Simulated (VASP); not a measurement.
Set up this calculation in VASP 6.6.1, as the native input.

| Property | Result |
| --- | --- |
| Task | relaxation of cell and atoms |
| Functional | PBE |
| Potentials or basis | VASP PAW PBE potentials, release 64 (Sr_sv) |
| Cutoff | 600 eV |
| k mesh | 9 × 9 × 9 |
| Occupations | fermi-dirac, width 0.1 eV |
| Spin | no spin polarisation |
| Dipole correction | no |
| Further INCAR settings | ALGO = Normal; EDIFF = 1e-06; IBRION = 2; EDIFFG = -0.01; NSW = 80; ISIF = 3 |

The structure of Sr lies in POSCAR:

```
Sr
1.0
    0.0000000000      3.0423500000      3.0423500000
    3.0423500000      0.0000000000      3.0423500000
    3.0423500000      3.0423500000      0.0000000000
Sr
1
Direct
    0.0000000000      0.0000000000      0.0000000000
```

The input as run:

INCAR

```
SYSTEM = Sr
PREC = Accurate
ENCUT = 600
EDIFF = 1E-6
ISMEAR = -1
SIGMA = 0.1
LREAL = .False.
LASPH = .True.
NELM = 100
ALGO = Normal
ISIF = 3
LWAVE = .False.
LCHARG = .False.
GGA = PE
IBRION = 2
NSW = 80
EDIFFG = -0.01
```

KPOINTS

```
regular mesh
0
Gamma
  9 9 9
  0 0 0
```

Potentials or basis: VASP PAW PBE potentials, release 64 (Sr_sv).

Command:

```console
$ cat potpaw_PBE.64/Sr_sv/POTCAR > POTCAR
$ mpirun -np 1 vasp_std > vasp.out
```

Results of the run:

- Relaxed volume: 55.16 Å³/atom
- Relaxed cell: a = 4.273 Å, b = 4.273 Å, c = 4.273 Å, α = 60.00°, β = 60.00°, γ = 60.00°
- Space group after relaxing (to 0.1 Å): Fm-3m (No. 225)
- Energy gained by relaxing: 0.9 meV/atom
- Ionic steps: 3
- Pressure after relaxing: 0.0 GPa

Wall time 19 s on 1 thread of Intel Xeon 8481C, with other jobs on the host, peak memory 0.21 GiB.
